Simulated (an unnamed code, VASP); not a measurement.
YN: VASP beside the unnamed code

```
CELL_PARAMETERS angstrom
3.29097 0.00000 0.00000
-1.64548 2.85006 0.00000
0.00000 0.00000 5.65918
ATOMIC_POSITIONS crystal
Y 0.66667 0.33333 0.75000
Y 0.33333 0.66667 0.25000
N 0.00000 0.00000 0.00000
N 0.00000 0.00000 0.50000
```

Alike in both runs: task single point; functional PBEsol; k mesh 6 × 6 × 4; occupations gaussian, width 0.1 eV; collinear spin.

|  | VASP | unnamed code |
| --- | --- | --- |
| version | VASP 6.6.1 | unnamed code |
| potentials or method | VASP PAW PBE potentials, release 64 (Y_sv, N), cutoff 600 eV | scalar-relativistic, plane waves, PAW |
| valence electrons in the cell | 32 | 32 |

```csv
,VASP,unnamed code,unnamed code less VASP
gap on the k mesh at the Fermi level (eV),none,none,-
pressure (GPa),12.5,12.8,+0.30
"traceless stress, the component that is largest in VASP (GPa)",3.83,3.84,+0.003
net moment per atom (μB),0.00,0.00,0.000
```

VASP's potentials were made for PBE, not for PBEsol. A gap of «none» marks a metal or a gap that the smearing closes. The functional is the same, so the differences come from potentials, cutoffs and numerics. The unnamed code's warnings: seeded moment not kept, structure snapped to symmetry.

The k mesh is coarse, so the values compare programs but aren't converged.

Time and hardware:

- unnamed code: 8.3 s of wall time on 1 thread of an AMD EPYC 7R43 (Zen 3), started by `dft run input.yaml --threads 1 --pin off --max-ram 2560MiB --backend cpu --events-out ev --progress --plain --runs-dir out`.

Each time is that of a single run on a shared host, so it is rough. A run may also have computed things that aren't shown. The unnamed code was a development build.
